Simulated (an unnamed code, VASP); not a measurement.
# Two plane-wave programs on NaB12

```
CELL_PARAMETERS angstrom
0.00000 3.73644 3.73644
3.73644 0.00000 3.73644
3.73644 3.73644 0.00000
ATOMIC_POSITIONS crystal
Na 0.00000 0.00000 0.00000
B 0.83590 0.16410 0.50000
B 0.16410 0.83590 0.50000
B 0.50000 0.83590 0.16410
B 0.16410 0.50000 0.50000
B 0.50000 0.50000 0.83590
B 0.50000 0.50000 0.16410
B 0.50000 0.83590 0.50000
B 0.16410 0.50000 0.83590
B 0.83590 0.50000 0.50000
B 0.50000 0.16410 0.50000
B 0.83590 0.50000 0.16410
B 0.50000 0.16410 0.83590
```

Change from the starting cell: species swapped into the GdB12 type (Fm-3m, No. 225).

Alike in both runs: task relaxation of cell and atoms; functional PBE; k mesh 10 × 10 × 10; occupations gaussian, width 0.1 eV; no spin polarisation.

```csv
,VASP,unnamed code
version,VASP 6.6.1,unnamed code
potentials or method,"VASP PAW PBE potentials, release 64 (Na_pv, B)","scalar-relativistic, plane waves, PAW"
plane-wave cutoff (eV),600,420
valence electrons in the cell,43,45
```

```csv
,VASP,unnamed code,unnamed code less VASP
"gap on the k mesh at the Fermi level, each at its own relaxed structure (eV)",none,none,-
relaxed volume (Å³/atom),8.05,8.05,0.000
relaxed length of the cell vector where the two differ most in proportion (Å),5.289,5.289,0.0000
```

A gap of «none» marks a metal or a gap that the smearing closes. VASP's potentials hold 43 valence electrons a cell and the unnamed code's 45, so a difference there can come from the potentials and not from the codes.

How long it took:

|  | VASP | unnamed code |
| --- | --- | --- |
| wall time | not given | 32 s |
| run on | 1 core | 1 thread |
| processor | Intel Xeon 6975P-C (Granite Rapids) | Arm Neoverse V2 |
| launch command | `mpirun -np 1 vasp_std > vasp.out` | `dft run input.yaml --threads 1 --pin off --max-ram 2560MiB --backend cpu --events-out ev --progress --plain --runs-dir out` |

Each run was timed once on a host shared with other jobs, which can slow it. The unnamed code's time covers its whole relaxation, of 4 steps. The unnamed code was a development build. These times show the scale of the cost.
